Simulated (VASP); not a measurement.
K2MgZnF6, 10 atoms in the cell. The typed cell holds 10 atoms: a = 8.020 Å, b = 4.010 Å, c = 4.010 Å, α = 90.00°, β = 90.00°, γ = 90.00°. 

| Property | Result |
| --- | --- |
| Program | VASP 6.6.1 |
| Task | single point |
| Functional | PBEsol |
| Potentials or basis | VASP PAW PBE potentials, release 64 (K_sv, Mg, Zn, F) |
| Cutoff | 600 eV |
| k mesh | 2 × 2 × 2, shifted |
| Occupations | fermi-dirac, width 0.05 eV |
| Spin | no spin polarisation |
| Dipole correction | no |
| Charge | -1 |
| Further INCAR settings | ALGO = Normal; EDIFF = 1e-06; NBANDS = 48; NELECT = 75.0 |

Potentials or basis: VASP PAW PBE potentials, release 64 (K_sv, Mg, Zn, F).

The run is started by

```bash
$ cat potpaw_PBE.64/K_sv/POTCAR potpaw_PBE.64/Mg/POTCAR potpaw_PBE.64/Zn/POTCAR potpaw_PBE.64/F/POTCAR > POTCAR
$ mpirun -np 1 vasp_std > vasp.out
```

Hardware: 1 thread of Intel Xeon 8481C (shared host).

Question: Estimate the wall time of this run.

Answer: Run time: 48 s on 1 thread of Intel Xeon 8481C, on a shared host, peak memory 0.26 GiB. Counts: scf iterations 16, k points 4.
